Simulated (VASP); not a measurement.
# Tl2H (P1) in VASP: single point with PBE

Aim: the single point of Tl2H with PBE.

All numbers are computed with VASP 6.6.1; they aren't measurements. Logs are shortened: lines on timing, memory, paths and dates and some standing lists are left out, and cuts for length are marked.

## 1. The cell of the first run

The typed cell holds 6 atoms: a = 3.486 Å, b = 6.313 Å, c = 6.664 Å, α = 96.73°, β = 104.21°, γ = 90.64°.

## 2. Single point, PBE

File INCAR:

```
  ALGO = Normal
  EDIFF = 1E-6
  ENCUT = 500
  GGA = PE
  GGA_COMPAT = F
  ISIF = 2
  ISMEAR = 0
  LASPH = T
  LCHARG = T
  LELF = T
  LREAL = F
  LVHAR = T
  LWAVE = F
  NBANDS = 36
  NELM = 120
  PREC = Accurate
  SIGMA = 0.1
```

File KPOINTS:

```
k-points
0
Gamma
  6 4 4
```

File POSCAR:

```
Tl2H
1.0
    3.4855822426      0.0000000000      0.0000000000
   -0.0703730898      6.3121129006      0.0000000000
   -1.6355114593     -0.7993453613      6.4103521947
Tl H
4 2
Direct
    0.6252390623      0.8671697613      0.2430069434
    0.1245316731      0.3679771044      0.2434094508
    0.8867441378      0.6317302895      0.7575465321
    0.3880784952      0.1311570905      0.7556261577
    0.5091385668      0.4972546892      0.9977222986
    0.9662680647      0.0047110652      0.0026886174
```

Potentials or basis: VASP PAW PBE potentials, release 64 (Tl_d, H).

Started as:

```bash
$ cat potpaw_PBE.64/Tl_d/POTCAR potpaw_PBE.64/H/POTCAR > POTCAR
$ mpirun -np 1 vasp_std > vasp.out
```

OUTCAR:

```text
EDIFF = 1E-6
   ENCUT = 500
   GGA = PE
   ISIF = 2
   ISMEAR = 0
   LASPH = T
   LREAL = F
   NELM = 120
   PREC = Accurate

 ion  position               nearest neighbor table
   1  0.625  0.867  0.243-   6 2.44   2 3.59   2 3.59   2 3.62   2 3.63   3 3.72   4 3.74   3 3.74
                             3 3.81   4 3.90   4 3.95
   2  0.125  0.368  0.243-   1 3.59   1 3.59   1 3.62   1 3.63   3 3.73   4 3.74   4 3.75   4 3.80
                             3 3.91   3 3.96
   3  0.887  0.632  0.758-   4 3.59   4 3.59   4 3.62   4 3.63   1 3.72   2 3.73   1 3.74   1 3.81
                             2 3.91   2 3.96
   4  0.388  0.131  0.756-   6 2.47   3 3.59   3 3.59   3 3.62   3 3.63   1 3.74   2 3.74   2 3.75
                             2 3.80   1 3.90   1 3.95
   5  0.509  0.497  0.998-
   6  0.966  0.005  0.003-   1 2.44   4 2.47

  LATTYP: Found a triclinic cell.
 ALAT       =     6.3125051795
 B/A-ratio  =     1.5368374473
 C/A-ratio  =     1.3687204123
 COS(alpha) =     0.0106976523
 COS(beta)  =     0.6357117776
 COS(gamma) =     0.7311980855

  Lattice vectors:

 A1 = (   0.0703730898,  -6.3121129006,   0.0000000000)
 A2 = (  -1.5651383695,  -7.1114582619,   6.4103521947)
 A3 = (  -1.7796976935,  -5.5127675393,  -6.4103521947)

Analysis of symmetry for initial positions (statically):
=====================================================================
 Subroutine PRICEL returns:
 Original cell was already a primitive cell.

 Routine SETGRP: Setting up the symmetry group for a
 triclinic supercell.

 Subroutine GETGRP returns: Found  1 space group operations
 (whereof  1 operations were pure point group operations)
 out of a pool of  2 trial point group operations.

The static configuration has the point symmetry C_1 .

Analysis of symmetry for dynamics (positions and initial velocities):
=====================================================================
 Subroutine PRICEL returns:
 Original cell was already a primitive cell.

 Routine SETGRP: Setting up the symmetry group for a
 triclinic supercell.

 Subroutine GETGRP returns: Found  1 space group operations
 (whereof  1 operations were pure point group operations)
 out of a pool of  2 trial point group operations.

The dynamic configuration has the point symmetry C_1 .

 Subroutine INISYM returns: Found  1 space group operations
 (whereof  1 operations are pure point group operations),
 and found     1 'primitive' translations

----------------------------------------------------------------------------------------

                                     Primitive cell

  volume of cell :     141.0366

  direct lattice vectors                    reciprocal lattice vectors
     3.485582243  0.000000000  0.000000000     0.286896114  0.003198575  0.073596369
    -0.070373090  6.312112901  0.000000000     0.000000000  0.158425557  0.019755035
    -1.635511459 -0.799345361  6.410352195     0.000000000  0.000000000  0.155997669

  length of vectors
     3.485582243  6.312505180  6.663817675     0.296202695  0.159652493  0.155997669

  position of ions in fractional coordinates (direct lattice)
     0.625239062  0.867169761  0.243006943
     0.124531673  0.367977104  0.243409451
     0.886744138  0.631730289  0.757546532
     0.388078495  0.131157090  0.755626158
     0.509138567  0.497254689  0.997722299
     0.966268065  0.004711065  0.002688617

  ion indices of the primitive-cell ions
   primitive index   ion index
                 1           1
                 2           2
                 3           3
                 4           4
                 5           5
                 6           6

----------------------------------------------------------------------------------------

 KPOINTS: k-points

Automatic generation of k-mesh.
 Grid dimensions read from file:
 generate k-points for:    6    4    4

 Generating k-lattice:

  Cartesian coordinates                     Fractional coordinates (reciprocal lattice)
     0.047816019  0.000533096  0.012266062     0.166666667  0.000000000  0.000000000
     0.000000000  0.039606389  0.004938759     0.000000000  0.250000000  0.000000000
     0.000000000  0.000000000  0.038999417     0.000000000  0.000000000  0.250000000

  Length of vectors
     0.049367116  0.039913123  0.038999417

  Shift w.r.t. Gamma in fractional coordinates (k-lattice)
     0.000000000  0.000000000  0.000000000

 Subroutine IBZKPT returns following result:
 ===========================================

 Found     52 irreducible k-points:

 Following reciprocal coordinates:
            Coordinates               Weight
  0.000000  0.000000  0.000000      1.000000
  0.166667 -0.000000  0.000000      2.000000
  0.333333 -0.000000  0.000000      2.000000
  0.500000 -0.000000 -0.000000      1.000000
  0.000000  0.250000  0.000000      2.000000
  0.166667  0.250000  0.000000      2.000000
[... 16 lines left out ...]
  0.333333  0.250000  0.250000      2.000000
  0.500000  0.250000  0.250000      2.000000
 [... further k-points ...]
   k-points           NKPTS =     52   k-points in BZ     NKDIM =     52   number of bands    NBANDS=     36
   number of dos      NEDOS =    301   number of ions     NIONS =      6
   total plane-waves  NPLWV =  67200
   dimension x,y,z NGX =    28 NGY =   48 NGZ =   50
   dimension x,y,z NGXF=    56 NGYF=   96 NGZF=  100
   ions per type =               4   2
   NGX,Y,Z   is equivalent  to a cutoff of  13.35, 12.64, 12.47 a.u.
   NGXF,Y,Z  is equivalent  to a cutoff of  26.71, 25.28, 24.95 a.u.
 SYSTEM =  unknown system
   PREC   = accura    normal or accurate (medium, high low for compatibility)
   ISTART =      0    job   : 0-new  1-cont  2-samecut
   ICHARG =      2    charge: 1-file 2-atom 10-const
   ISPIN  =      1    spin polarized calculation?
   LNONCOLLINEAR =      F non collinear calculations
   LSORBIT =      F    spin-orbit coupling
   LASPH  =      T    aspherical Exc in radial PAW
   ENCUT  =  500.0 eV  36.75 Ry    6.06 a.u.   6.36 11.51 12.15*2*pi/ulx,y,z
   NELM   =    120;   NELMIN=  2; NELMDL= -5     # of ELM steps
   EDIFF  = 0.1E-05   stopping-criterion for ELM
   LREAL  =      F    real-space projection
   EDIFFG = 0.1E-04   stopping-criterion for IOM
   NSW    =      0    number of steps for IOM
   IBRION =     -1    ionic relax: 0-MD 1-quasi-New 2-CG
   NFREE  =      0    steps in history (QN), initial steepest desc. (CG)
   ISIF   =      2    stress and relaxation
   ISYM   =      2    0-nonsym 1-usesym 2-fastsym
   POTIM  = 0.5000    time-step for ionic-motion
   TEBEG  =    0.0;   TEEND  =   0.0 temperature during run
   PSTRESS=    0.0 pullay stress
   NELECT =      54.0000    total number of electrons
   NUPDOWN=      -1.0000    fix difference up-down
   EMIN   =  10.00;   EMAX   =-10.00  energy-range for DOS
   EFERMI =   0.00;   METHOD = LEGACY
   ISMEAR =     0;   SIGMA  =   0.10  broadening in eV -4-tet -1-fermi 0-gaus
   EFERMI_NEDOS =   21; number of points for ismear=-14 and -15
   IALGO  =     38    algorithm
   IMIX   =      4    mixing-type and parameters
     AMIX     =   0.40;   BMIX     =  1.00
     AMIX_MAG =   1.60;   BMIX_MAG =  1.00
  volume/ion in A,a.u.               =      23.51       158.63
  Fermi-wavevector in a.u.,A,eV,Ry     =   1.188763  2.246437 19.227187  1.413158
  Thomas-Fermi vector in A             =   2.324886
   LORBIT       =      0    0 simple, 1 ext, 2 COOP (PROOUT), +10 PAW based schemes
   GGA     = PE    functional components
   LHFCALC =     F    Hartree Fock is set to
   AEXX    =    0.0000 exact exchange contribution
   IVDW    =     0    specifies the selected vdW correction
   LEPSILON=     F    determine dielectric tensor
   LRPA    =     F    only Hartree local field effects (RPA)
 non-spin polarized calculation
 Gauss-broadening in eV      SIGMA  =   0.10
  energy-cutoff  :      500.00
  volume of cell :      141.04
 maximum number of plane-waves:      3607
 NGX is ok and might be reduce to    28

 number of electron      54.0000006 magnetization

 Free energy of the ion-electron system (eV)
  ---------------------------------------------------
  ext. energy  EPLUGINS =         0.00000000
  ---------------------------------------------------
  free energy    TOTEN  =       -14.10866984 eV

  energy without entropy =      -14.10311009  energy(sigma->0) =      -14.10588997

 E-fermi :   5.0576     XC(G=0):  -9.4269

 val. band max:        4.9930289053   @ k =  -0.3333   0.2500   0.2500
 cond. band min:       5.0587861748   @ k =   0.3333   0.5000   0.5000
 fundamental gap:      0.0657572696
 Fermi energy:         5.0576190452

 k-point     1 :       0.0000    0.0000    0.0000
  band No.  band energies     occupation
      1      -6.7661      2.00000
      2      -6.7217      2.00000
      3      -6.6555      2.00000
      4      -6.6276      2.00000
      5      -6.6165      2.00000
      6      -6.5928      2.00000
[... 28 lines left out ...]
     35      12.2100      0.00000
     36      13.0901      0.00000

 k-point     2 :       0.1667   -0.0000    0.0000
  band No.  band energies     occupation
      1      -6.6703      2.00000
      2      -6.6111      2.00000
      3      -6.6009      2.00000
      4      -6.5894      2.00000
      5      -6.5768      2.00000
      6      -6.5396      2.00000
[... 28 lines left out ...]
     35      11.5525      0.00000
     36      11.7284      0.00000

 k-point     3 :       0.3333   -0.0000    0.0000
  band No.  band energies     occupation
      1      -6.6491      2.00000
      2      -6.6098      2.00000
      3      -6.5817      2.00000
      4      -6.5627      2.00000
      5      -6.5435      2.00000
      6      -6.5073      2.00000
[... 28 lines left out ...]
     35       9.7259      0.00000
     36       9.8272      0.00000
[... 742 lines left out ...]
 k-point    23 :       0.3333    0.2500    0.2500
  band No.  band energies     occupation
      1      -6.6902      2.00000
      2      -6.6478      2.00000
      3      -6.6333      2.00000
      4      -6.5928      2.00000
      5      -6.5898      2.00000
      6      -6.5545      2.00000
[... 28 lines left out ...]
     35       8.9476      0.00000
     36       9.6392      0.00000

 k-point    24 :       0.5000    0.2500    0.2500
  band No.  band energies     occupation
      1      -6.7109      2.00000
      2      -6.7022      2.00000
      3      -6.6790      2.00000
      4      -6.6374      2.00000
      5      -6.6167      2.00000
      6      -6.6032      2.00000
[... 28 lines left out ...]
     35       8.9720      0.00000
     36       9.7505      0.00000

 [... further k-points ...]

------------------------ aborting loop because EDIFF is reached ----------------------------------------

  FORCE on cell =-STRESS in cart. coord.  units (eV):
  Direction    XX          YY          ZZ          XY          YZ          ZX
  --------------------------------------------------------------------------------------
  -------------------------------------------------------------------------------------
  Total       -0.0901770     -0.0338330     -0.0703456      0.0058329      0.0425592     -0.0108201
  in kB       -1.0244117     -0.3843431     -0.7991262      0.0662619      0.4834726     -0.1229167
  external PRESSURE =      -0.7359603 kB  Pullay stress =       0.0000000 kB

 VOLUME and BASIS-vectors are now :
 -----------------------------------------------------------------------------
  energy-cutoff  :      500.00
  volume of cell :      141.04
      direct lattice vectors                 reciprocal lattice vectors
     3.485582243  0.000000000  0.000000000     0.286896114  0.003198575  0.073596369
    -0.070373090  6.312112901  0.000000000     0.000000000  0.158425557  0.019755035
    -1.635511459 -0.799345361  6.410352195     0.000000000  0.000000000  0.155997669

 POSITION                                       TOTAL-FORCE (eV/Angst)
 -----------------------------------------------------------------------------------
      1.72086      5.27943      1.55776         0.002632      0.003923      0.009033
      0.01007      2.12814      1.56034         0.009359     -0.001394      0.011424
      1.80739      3.38201      4.85614        -0.002833     -0.003906     -0.006765
      0.10761      0.22387      4.84383        -0.011938      0.002963     -0.010035
      0.10786      2.34120      6.39575        -0.005682     -0.002324      0.009196
      3.36328      0.02759      0.01723         0.008461      0.000737     -0.012853
 -----------------------------------------------------------------------------------
    total drift:                               -0.000175     -0.000098      0.000078

  FREE ENERGIE OF THE ION-ELECTRON SYSTEM (eV)
  ---------------------------------------------------
  free  energy   TOTEN  =       -14.1086698406 eV

  energy  without entropy=      -14.1031100914  energy(sigma->0) =      -14.10588997
```

Wall time 2.4 min (1 thread of Intel Xeon 8481C, shared host); peak memory 0.36 GiB.

What came out:

* Free energy: -14.1087 eV
* Pressure: -0.1 GPa
* Largest force: 0.016 eV/Å
* Band gap on the k mesh: zero (bands 27 and 28 overlap by 2.15 eV)

Forces in eV/Å, atoms in the order of the input:
```
Tl   0.003  0.004  0.009
Tl   0.009 -0.001  0.011
Tl  -0.003 -0.004 -0.007
Tl  -0.012  0.003 -0.010
H   -0.006 -0.002  0.009
H    0.008  0.001 -0.013
```

Levels at points of the mesh, in eV from the Fermi level:
```csv
k point,band 24,band 25,band 26,band 27,band 28,band 29,band 30,band 31
"(0.00, 0.00, 0.00)",-5.52,-3.99,-2.91,-1.07,0.85,1.65,3.62,4.69
"(0.50, 0.00, 0.00)",-4.48,-2.79,-2.52,-0.51,-0.48,0.99,1.15,1.61
"(0.00, 0.50, 0.00)",-5.67,-2.95,-2.92,0.75,0.87,2.71,2.74,5.00
"(0.50, 0.50, 0.00)",-4.77,-3.46,-3.00,-1.45,-1.10,1.27,1.40,2.26
"(0.00, 0.00, 0.50)",-5.34,-3.71,-1.87,-1.18,1.22,1.85,2.77,4.32
"(0.50, 0.00, 0.50)",-4.58,-2.75,-2.47,-0.54,-0.53,0.89,1.03,1.68
"(0.00, 0.50, 0.50)",-6.96,-1.30,-1.25,1.01,1.01,2.99,3.04,3.23
"(0.50, 0.50, 0.50)",-4.89,-3.52,-3.11,-1.59,-1.14,1.50,1.54,2.49
```

Caveat: spin-orbit coupling is left out, which moves the levels of the heavy elements.

The gap in the log of VASP goes by the Fermi energy; the results here count the filled bands.